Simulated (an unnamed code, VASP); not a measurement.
## LiTaO2 in VASP and in the unnamed code

```
Li Ta O
1.0
     1.42053    0.82014    5.35694
    -1.42053    0.82014    5.35694
     0.00000   -1.64029    5.35694
Li Ta O
1 1 2
Cartesian
  0.0000 0.0000 0.0000
  0.0000 0.0000 8.0354
  0.0000 0.0000 4.0762
  0.0000 0.0000 11.9947
```

Alike in both runs: functional PBEsol; k mesh 18 × 18 × 18; occupations gaussian, width 0.1 eV; no spin polarisation.

The unnamed code relaxed the structure, and its values are those at the end. VASP's run is a single point on that final structure, the one shown.

|  | VASP | unnamed code |
| --- | --- | --- |
| version | VASP 6.6.1 | unnamed code |
| potentials or method | VASP PAW PBE potentials, release 64 (Li_sv, Ta_pv, O) | scalar-relativistic, plane waves, PAW |
| plane-wave cutoff (eV) | 520 | 420 |
| valence electrons in the cell | 26 | 28 |

|  | VASP | unnamed code | unnamed code less VASP |
| --- | --- | --- | --- |
| gap on the k mesh at the Fermi level (eV) | none | none | - |
| rms of the force components (eV/Å) | 0.022 | 0.000 | -0.0217 |

VASP's potentials were made for PBE, not for PBEsol. A gap of «none» marks a metal or a gap that the smearing closes. VASP's potentials hold 26 valence electrons a cell and the unnamed code's 28, so a difference there can come from the potentials and not from the codes.

Neither program's run includes spin-orbit coupling. Noted on VASP's run: the cutoff is under 1.25 times that of the potentials, so the pressure is a little rough.

Cost of the runs:

- unnamed code: 180 s of wall time on 1 thread of an Arm Neoverse V1, started by `dft run input.yaml --threads 1 --pin off --max-ram 2560MiB --backend cpu --events-out ev --progress --plain --runs-dir out`.

Each time is that of a single run on a shared host, so it is rough. The unnamed code's time covers its whole relaxation, of 7 steps. The unnamed code was a development build.
